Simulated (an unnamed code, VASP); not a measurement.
## BaTiO3 in VASP and in the unnamed code

```xyz
5
Lattice="3.9841 0.0000 0.0000 0.0000 2.8371 2.8458 0.0000 -2.8371 2.8458" Properties=species:S:1:pos:R:3 pbc="T T T"
Ba    0.0000    0.0000    0.0000
Ti    1.9921    0.0000    2.8908
O     0.0000    0.0000    2.8008
O     1.9921   -1.3936    4.2579
O     1.9921    1.3936    4.2579
```

Alike in both runs: task electric field gradients; functional PBE; k mesh 8 × 8 × 8; occupations fermi-dirac, width 0.02 eV; no spin polarisation.

|  | VASP | unnamed code |
| --- | --- | --- |
| version | VASP 6.6.1 | unnamed code |
| potentials or method | VASP PAW PBE potentials, release 64 (Ba_sv, Ti_sv, O_h) | plane-wave PAW, scalar-relativistic |
| plane-wave cutoff (eV) | 1000 | 420 |
| valence electrons in the cell | 40 | 40 |

The unnamed code gave:

```
gap on the k mesh at the Fermi level (eV)            : 1.86
rms of the force components (eV/Å)                   : 0.093
size of Vzz on the site where it differs most (V/Å²) : 25.2
```

Q: Estimate VASP's values.

A: gap on the k mesh at the Fermi level (eV): 1.80; rms of the force components (eV/Å): 0.090; size of Vzz on the site where it differs most (V/Å²): 24.3.

Atom by atom the forces differ by 0.006 eV/Å (rms over components). With one functional, cell and mesh, what is left measures potentials, basis and numerics.

Spin-orbit coupling is off throughout.

How long it took:

- unnamed code: 15 s of wall time on 1 thread of an Intel Xeon Platinum 8488C (Sapphire Rapids), started by `dft run input.yaml --threads 1 --pin off --max-ram 3072MiB --backend cpu --events-out ev --progress --plain --runs-dir out`.

Each time is that of a single run on a host shared with other jobs, which can slow it. A time includes anything else that the run computed. The unnamed code was a development build.
